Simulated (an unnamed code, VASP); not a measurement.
## In3GaN4: VASP beside the unnamed code

```
In Ga N
1.0
     5.58416    0.00000   -0.00304
     0.00000    3.43864    0.00000
    -0.00698    0.00000    5.98859
In Ga N
3 1 4
Direct
  0.49992 0.50000 0.16538
  0.99942 0.50000 0.82693
  0.99912 0.00000 0.34087
  0.49812 0.00000 0.66499
  0.14952 0.00000 0.66871
  0.11564 0.50000 0.16451
  0.60851 0.50000 0.81279
  0.61335 0.00000 0.35581
```

Alike in both runs: functional PBEsol; k mesh 4 × 6 × 4; occupations gaussian, width 0.1 eV; no spin polarisation.

The unnamed code relaxed the structure, and its values are those at the end. VASP's run is a single point on that final structure, the one shown.

```csv
,VASP,unnamed code
version,VASP 6.6.1,unnamed code
potentials or method,"VASP PAW PBE potentials, release 64 (In_d, Ga_d, N)","scalar-relativistic, plane waves, PAW"
plane-wave cutoff (eV),600,420
valence electrons in the cell,72,72
```

|  | VASP | unnamed code | unnamed code less VASP |
| --- | --- | --- | --- |
| gap on the k mesh at the Fermi level (eV) | none | none | - |
| pressure (GPa) | 0.1 | 0.1 | -0.03 |
| rms of the force components (eV/Å) | 0.009 | 0.001 | -0.0081 |

VASP's potentials were made for PBE, not for PBEsol. A gap of «none» marks a metal or a gap that the smearing closes.

How long it took:

- unnamed code: 21 s of wall time on 2 threads of an AMD EPYC 9R45 (Zen 5), started by `dft run input.yaml --threads 2 --pin off --max-ram 5120MiB --backend cpu --events-out ev --progress --plain --runs-dir out`.

Each time is that of a single run on a host shared with other jobs, which can slow it. The unnamed code's time covers its whole relaxation, of 8 steps. The unnamed code was a development build. These times show the scale of the cost.
